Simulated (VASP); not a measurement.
# RuS2 (Pa-3) in VASP: single point with PBE

Aim: the single point of RuS2 with PBE.

Everything below comes from runs of VASP 6.6.1. Logs are shortened: lines on timing, memory, paths and dates and some standing lists are left out, and cuts for length are marked.

## 1. The cell of the first run

Symmetry: Pa-3, No. 205, cubic system. The conventional cell has a = 5.611 Å, b = 5.611 Å, c = 5.611 Å, α = 90.00°, β = 90.00°, γ = 90.00°. Within 3.1 Å of Ru (site symmetry -3) lie 6 S at 2.35 Å. Within 2.9 Å of S (site symmetry 3) lie 1 S at 2.20 Å and 3 Ru at 2.35 Å.

## 2. Single point, PBE, collinear spin, ferromagnetic start

INCAR

```
  PREC = Accurate
  ENCUT = 520
  EDIFF = 1E-6
  ISMEAR = -1
  SIGMA = 0.02
  LREAL = False
  LASPH = True
  NELM = 150
  ALGO = Normal
  ISIF = 2
  LWAVE = False
  LCHARG = False
  ISPIN = 2
  MAGMOM = 2 2 2 2 0 0 0 0 0 0 0 0
  LORBIT = 11
  LMAXMIX = 4
  GGA = PE
  NBANDS = 68
```

KPOINTS

```
Automatic mesh
0
Gamma
  5 5 5
```

POSCAR

```
RuS2
1.0
    5.6106000000      0.0000000000      0.0000000000
    0.0000000000      5.6106000000      0.0000000000
    0.0000000000      0.0000000000      5.6106000000
Ru S
4 8
Direct
    0.0000000000      0.0000000000      0.0000000000
    0.5000000000      0.0000000000      0.5000000000
    0.5000000000      0.5000000000      0.0000000000
    0.0000000000      0.5000000000      0.5000000000
    0.3867720534      0.3867720534      0.3867720534
    0.1132279466      0.6132279466      0.8867720534
    0.8867720534      0.1132279466      0.6132279466
    0.6132279466      0.8867720534      0.1132279466
    0.6132279466      0.6132279466      0.6132279466
    0.8867720534      0.3867720534      0.1132279466
    0.1132279466      0.8867720534      0.3867720534
    0.3867720534      0.1132279466      0.8867720534
```

Potentials or basis: VASP PAW PBE potentials, release 64 (Ru_pv, S).

On the command line:

```console
> cat potpaw_PBE.64/Ru_pv/POTCAR potpaw_PBE.64/S/POTCAR > POTCAR
> mpirun -np 1 vasp_std > vasp.out
```

OUTCAR:

```text
PREC = Accurate
   ENCUT = 520
   EDIFF = 1E-6
   ISMEAR = -1
   LREAL = False
   LASPH = True
   NELM = 150
   ISIF = 2
   ISPIN = 2
   LORBIT = 11
   GGA = PE

 ion  position               nearest neighbor table
   1  0.000  0.000  0.000-   6 2.35   8 2.35  10 2.35  12 2.35  11 2.35   7 2.35
   2  0.500  0.000  0.500-   5 2.35   7 2.35   9 2.35  11 2.35   8 2.35  12 2.35
   3  0.500  0.500  0.000-   6 2.35   8 2.35  10 2.35  12 2.35   5 2.35   9 2.35
   4  0.000  0.500  0.500-   5 2.35   7 2.35   9 2.35  11 2.35  10 2.35   6 2.35
   5  0.387  0.387  0.387-   9 2.20   4 2.35   2 2.35   3 2.35
   6  0.113  0.613  0.887-  10 2.20   3 2.35   1 2.35   4 2.35
   7  0.887  0.113  0.613-  11 2.20   4 2.35   2 2.35   1 2.35
   8  0.613  0.887  0.113-  12 2.20   3 2.35   1 2.35   2 2.35
   9  0.613  0.613  0.613-   5 2.20   4 2.35   2 2.35   3 2.35
  10  0.887  0.387  0.113-   6 2.20   3 2.35   1 2.35   4 2.35
  11  0.113  0.887  0.387-   7 2.20   4 2.35   2 2.35   1 2.35
  12  0.387  0.113  0.887-   8 2.20   3 2.35   1 2.35   2 2.35

  LATTYP: Found a simple cubic cell.
 ALAT       =     5.6106000000

  Lattice vectors:

 A1 = (   5.6106000000,   0.0000000000,   0.0000000000)
 A2 = (   0.0000000000,   5.6106000000,   0.0000000000)
 A3 = (   0.0000000000,   0.0000000000,   5.6106000000)

Analysis of symmetry for initial positions (statically):
=====================================================================
 Subroutine PRICEL returns:
 Original cell was already a primitive cell.

 Routine SETGRP: Setting up the symmetry group for a
 simple cubic supercell.

 Subroutine GETGRP returns: Found 24 space group operations
 (whereof  6 operations were pure point group operations)
 out of a pool of 48 trial point group operations.

The static configuration has the point symmetry S_6 .
 The point group associated with its full space group is T_h .

Analysis of symmetry for dynamics (positions and initial velocities):
=====================================================================
 Subroutine PRICEL returns:
 Original cell was already a primitive cell.

 Routine SETGRP: Setting up the symmetry group for a
 simple cubic supercell.

 Subroutine GETGRP returns: Found 24 space group operations
 (whereof  6 operations were pure point group operations)
 out of a pool of 48 trial point group operations.

The dynamic configuration has the point symmetry S_6 .
 The point group associated with its full space group is T_h .

Analysis of structural, dynamic, and magnetic symmetry:
=====================================================================
 Subroutine PRICEL returns:
 Original cell was already a primitive cell.

 Routine SETGRP: Setting up the symmetry group for a
 simple cubic supercell.

 Subroutine GETGRP returns: Found 24 space group operations
 (whereof  6 operations were pure point group operations)
 out of a pool of 48 trial point group operations.

The overall configuration has the point symmetry S_6 .
 The point group associated with its full space group is T_h .

 Subroutine INISYM returns: Found 24 space group operations
 (whereof  6 operations are pure point group operations),
 and found     1 'primitive' translations

----------------------------------------------------------------------------------------

                                     Primitive cell

  volume of cell :     176.6151

  direct lattice vectors                    reciprocal lattice vectors
     5.610600000  0.000000000  0.000000000     0.178234057  0.000000000  0.000000000
     0.000000000  5.610600000  0.000000000     0.000000000  0.178234057  0.000000000
     0.000000000  0.000000000  5.610600000     0.000000000  0.000000000  0.178234057

  length of vectors
     5.610600000  5.610600000  5.610600000     0.178234057  0.178234057  0.178234057

  position of ions in fractional coordinates (direct lattice)
     0.000000000  0.000000000  0.000000000
     0.500000000  0.000000000  0.500000000
     0.500000000  0.500000000  0.000000000
     0.000000000  0.500000000  0.500000000
     0.386772053  0.386772053  0.386772053
     0.113227947  0.613227947  0.886772053
     0.886772053  0.113227947  0.613227947
     0.613227947  0.886772053  0.113227947
     0.613227947  0.613227947  0.613227947
     0.886772053  0.386772053  0.113227947
     0.113227947  0.886772053  0.386772053
     0.386772053  0.113227947  0.886772053

  ion indices of the primitive-cell ions
   primitive index   ion index
                 1           1
                 2           2
                 3           3
                 4           4
                 5           5
[... 31 lines left out ...]

 Found     11 irreducible k-points:

 Following reciprocal coordinates:
            Coordinates               Weight
  0.000000  0.000000  0.000000      1.000000
  0.200000  0.000000  0.000000      6.000000
  0.400000  0.000000  0.000000      6.000000
  0.200000  0.200000  0.000000     12.000000
  0.400000  0.200000  0.000000     12.000000
 -0.200000  0.400000  0.000000     12.000000
  0.400000  0.400000  0.000000     12.000000
  0.200000  0.200000  0.200000      8.000000
  0.400000  0.200000  0.200000     24.000000
  0.400000  0.400000  0.200000     24.000000
  0.400000  0.400000  0.400000      8.000000
   k-points           NKPTS =     11   k-points in BZ     NKDIM =     11   number of bands    NBANDS=     68
   number of dos      NEDOS =    301   number of ions     NIONS =     12
   total plane-waves  NPLWV =  74088
   dimension x,y,z NGX =    42 NGY =   42 NGZ =   42
   dimension x,y,z NGXF=    84 NGYF=   84 NGZF=   84
   ions per type =               4   8
   NGX,Y,Z   is equivalent  to a cutoff of  12.44, 12.44, 12.44 a.u.
   NGXF,Y,Z  is equivalent  to a cutoff of  24.89, 24.89, 24.89 a.u.
 SYSTEM =  unknown system
   PREC   = accura    normal or accurate (medium, high low for compatibility)
   ISTART =      0    job   : 0-new  1-cont  2-samecut
   ICHARG =      2    charge: 1-file 2-atom 10-const
   ISPIN  =      2    spin polarized calculation?
   LNONCOLLINEAR =      F non collinear calculations
   LSORBIT =      F    spin-orbit coupling
   LASPH  =      T    aspherical Exc in radial PAW
   ENCUT  =  520.0 eV  38.22 Ry    6.18 a.u.  10.43 10.43 10.43*2*pi/ulx,y,z
   NELM   =    150;   NELMIN=  2; NELMDL= -5     # of ELM steps
   EDIFF  = 0.1E-05   stopping-criterion for ELM
   LREAL  =      F    real-space projection
   EDIFFG = 0.1E-04   stopping-criterion for IOM
   NSW    =      0    number of steps for IOM
   IBRION =     -1    ionic relax: 0-MD 1-quasi-New 2-CG
   NFREE  =      0    steps in history (QN), initial steepest desc. (CG)
   ISIF   =      2    stress and relaxation
   ISYM   =      2    0-nonsym 1-usesym 2-fastsym
   POTIM  = 0.5000    time-step for ionic-motion
   TEBEG  =    0.0;   TEEND  =   0.0 temperature during run
   PSTRESS=    0.0 pullay stress
   NELECT =     104.0000    total number of electrons
   NUPDOWN=      -1.0000    fix difference up-down
   EMIN   =  10.00;   EMAX   =-10.00  energy-range for DOS
   EFERMI =   0.00;   METHOD = LEGACY
   ISMEAR =    -1;   SIGMA  =   0.02  broadening in eV -4-tet -1-fermi 0-gaus
   EFERMI_NEDOS =   21; number of points for ismear=-14 and -15
   IALGO  =     38    algorithm
   IMIX   =      4    mixing-type and parameters
     AMIX     =   0.40;   BMIX     =  1.00
     AMIX_MAG =   1.60;   BMIX_MAG =  1.00
  volume/ion in A,a.u.               =      14.72        99.32
  Fermi-wavevector in a.u.,A,eV,Ry     =   1.372176  2.593038 25.617978  1.882868
  Thomas-Fermi vector in A             =   2.497807
   LORBIT       =     11    0 simple, 1 ext, 2 COOP (PROOUT), +10 PAW based schemes
   GGA     = PE    functional components
   LHFCALC =     F    Hartree Fock is set to
   AEXX    =    0.0000 exact exchange contribution
   IVDW    =     0    specifies the selected vdW correction
   LEPSILON=     F    determine dielectric tensor
   LRPA    =     F    only Hartree local field effects (RPA)
 spin polarized calculation
  energy-cutoff  :      520.00
  volume of cell :      176.62
 maximum number of plane-waves:      4776
 NGX is ok and might be reduce to    42

 number of electron     104.0000018 magnetization       0.0006249

 number of electron     104.0000018 magnetization      -0.0000432

 Free energy of the ion-electron system (eV)
  ---------------------------------------------------
  ext. energy  EPLUGINS =         0.00000000
  ---------------------------------------------------
  free energy    TOTEN  =       -76.56351821 eV

  energy without entropy =      -76.56351819  energy(sigma->0) =      -76.56351820

 E-fermi :   9.3126     XC(G=0): -11.9528

 val. band max:        9.0022387965   @ k =   0.4000   0.0000   0.0000
 cond. band min:       9.5824876809   @ k =   0.0000   0.0000   0.0000
 fundamental gap:      0.5802488844
 Fermi energy:         9.3125721811

 spin component 1

 k-point     1 :       0.0000    0.0000    0.0000
  band No.  band energies     occupation
      1     -32.9793      1.00000
      2     -32.9793      1.00000
      3     -32.9793      1.00000
      4     -32.9695      1.00000
      5     -32.9695      1.00000
      6     -32.9663      1.00000
[... 726 lines left out ...]
     63      12.7162      0.00000
     64      12.7162      0.00000
 Fermi energy:         9.3125721811

 spin component 2

 k-point     1 :       0.0000    0.0000    0.0000
  band No.  band energies     occupation
      1     -32.9792      1.00000
      2     -32.9792      1.00000
      3     -32.9792      1.00000
      4     -32.9695      1.00000
      5     -32.9695      1.00000
      6     -32.9663      1.00000
[... 726 lines left out ...]
     63      12.7162      0.00000
     64      12.7162      0.00000
 [bands above 64 left out]

------------------------ aborting loop because EDIFF is reached ----------------------------------------

  FORCE on cell =-STRESS in cart. coord.  units (eV):
  Direction    XX          YY          ZZ          XY          YZ          ZX
  --------------------------------------------------------------------------------------
  -------------------------------------------------------------------------------------
  Total        3.7813127      3.7813127      3.7813127      0.0000000     -0.0000000     -0.0000000
  in kB       34.3024591     34.3024591     34.3024591      0.0000000     -0.0000000     -0.0000000
  external PRESSURE =      34.3024591 kB  Pullay stress =       0.0000000 kB

 VOLUME and BASIS-vectors are now :
 -----------------------------------------------------------------------------
  energy-cutoff  :      520.00
  volume of cell :      176.62
      direct lattice vectors                 reciprocal lattice vectors
     5.610600000  0.000000000  0.000000000     0.178234057  0.000000000  0.000000000
     0.000000000  5.610600000  0.000000000     0.000000000  0.178234057  0.000000000
     0.000000000  0.000000000  5.610600000     0.000000000  0.000000000  0.178234057

 POSITION                                       TOTAL-FORCE (eV/Angst)
 -----------------------------------------------------------------------------------
      0.00000      0.00000      0.00000         0.000000      0.000000     -0.000000
      2.80530      0.00000      2.80530         0.000000      0.000000     -0.000000
      2.80530      2.80530      0.00000         0.000000      0.000000     -0.000000
      0.00000      2.80530      2.80530         0.000000      0.000000     -0.000000
      2.17002      2.17002      2.17002         0.017984      0.017984      0.017984
      0.63528      3.44058      4.97532        -0.017984     -0.017984      0.017984
      4.97532      0.63528      3.44058         0.017984     -0.017984     -0.017984
      3.44058      4.97532      0.63528        -0.017984      0.017984     -0.017984
      3.44058      3.44058      3.44058        -0.017984     -0.017984     -0.017984
      4.97532      2.17002      0.63528         0.017984      0.017984     -0.017984
      0.63528      4.97532      2.17002        -0.017984      0.017984      0.017984
      2.17002      0.63528      4.97532         0.017984     -0.017984      0.017984
 -----------------------------------------------------------------------------------
    total drift:                                0.000000     -0.000000     -0.000000

  FREE ENERGIE OF THE ION-ELECTRON SYSTEM (eV)
  ---------------------------------------------------
  free  energy   TOTEN  =       -76.5635182050 eV

  energy  without entropy=      -76.5635181910  energy(sigma->0) =      -76.56351820

 total charge

# of ion       s       p       d       tot
------------------------------------------
    1        0.333   6.314   6.134  12.781
    2        0.333   6.314   6.134  12.781
    3        0.333   6.314   6.134  12.781
    4        0.333   6.314   6.134  12.781
    5        1.343   2.298   0.000   3.641
    6        1.343   2.298   0.000   3.641
    7        1.343   2.298   0.000   3.641
    8        1.343   2.298   0.000   3.641
    9        1.343   2.298   0.000   3.641
   10        1.343   2.298   0.000   3.641
   11        1.343   2.298   0.000   3.641
   12        1.343   2.298   0.000   3.641
--------------------------------------------------
tot         12.076  43.639  24.536  80.251

 magnetization (x)

# of ion       s       p       d       tot
------------------------------------------
    1        0.000  -0.000   0.000   0.000
    2        0.000  -0.000   0.000   0.000
    3        0.000  -0.000   0.000   0.000
    4        0.000  -0.000   0.000   0.000
    5        0.000  -0.000   0.000  -0.000
    6        0.000  -0.000   0.000  -0.000
    7        0.000  -0.000   0.000  -0.000
    8        0.000  -0.000   0.000  -0.000
    9        0.000  -0.000   0.000  -0.000
   10        0.000  -0.000   0.000  -0.000
   11        0.000  -0.000   0.000  -0.000
   12        0.000  -0.000   0.000  -0.000
--------------------------------------------------
tot          0.000  -0.000   0.000   0.000
```

It took 7.1 min on 1 thread of Intel Xeon 8481C, shared host; peak memory 0.4 GiB.

Results:

* Free energy: -76.5635 eV
* Pressure: 3.4 GPa
* Largest force: 0.031 eV/Å
* Band gap on the k mesh: 0.58 eV (least direct gap 0.82 eV)
* Net moment: 0.00 μB per cell
* Valence electrons inside the program's atomic spheres: Ru 12.78; S 3.64

Forces on the atoms (eV/Å):
```
Ru   0.000  0.000  0.000
Ru   0.000  0.000  0.000
Ru   0.000  0.000  0.000
Ru   0.000  0.000  0.000
S    0.018  0.018  0.018
S   -0.018 -0.018  0.018
S    0.018 -0.018 -0.018
S   -0.018  0.018 -0.018
S   -0.018 -0.018 -0.018
S    0.018  0.018 -0.018
S   -0.018  0.018  0.018
S    0.018 -0.018  0.018
```

Caveat: the cell stands under pressure; an odd mesh through Γ misses points on the zone boundary, where band edges can lie.
